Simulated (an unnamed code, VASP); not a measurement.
# Ta2Si: VASP beside the unnamed code

```
Ta Si
1.0
    -3.09633    3.09633    2.54126
     3.09633   -3.09633    2.54126
     3.09633    3.09633   -2.54126
Ta Si
4 2
Direct
  0.66332 0.83668 0.50000
  0.83668 0.33668 0.17337
  0.33668 0.16332 0.50000
  0.16332 0.66332 0.82663
  0.25000 0.25000 0.00000
  0.75000 0.75000 0.00000
```

Alike in both runs: task single point; functional r2SCAN; k mesh 10 × 10 × 10; occupations gaussian, width 0.1 eV; no spin polarisation.

|  | VASP | unnamed code |
| --- | --- | --- |
| version | VASP 6.6.1 | unnamed code |
| potentials or method | VASP PAW PBE potentials, release 64 (Ta_pv, Si), cutoff 520 eV | scalar-relativistic, plane waves, PAW |
| valence electrons in the cell | 52 | 60 |

```csv
,VASP,unnamed code,unnamed code less VASP
gap on the k mesh at the Fermi level (eV),none,none,-
pressure (GPa),-2.8,-3.2,-0.43
"traceless stress, the component that is largest in VASP (GPa)",-0.34,-0.33,+0.012
rms of the force components (eV/Å),0.033,0.032,-0.0006
```

VASP's potentials were made for PBE, not for r2SCAN. Atom by atom the forces differ by 0.001 eV/Å (rms over components). A gap of «none» marks a metal or a gap that the smearing closes. With one functional, cell and mesh, what is left measures potentials, basis and numerics. VASP's potentials hold 52 valence electrons a cell and the unnamed code's 60, so a difference there can come from the potentials and not from the codes.

Spin-orbit coupling is off throughout.

Run times:

- unnamed code: 196 s of wall time on 1 thread of an Intel Xeon Platinum 8375C (Ice Lake), started by `dft run input.yaml --threads 1 --pin off --max-ram 2560MiB --backend cpu --events-out ev --progress --plain --runs-dir out`.

Each time is that of a single run on a host shared with other jobs, which can slow it. A time includes anything else that the run computed. The unnamed code was a development build.
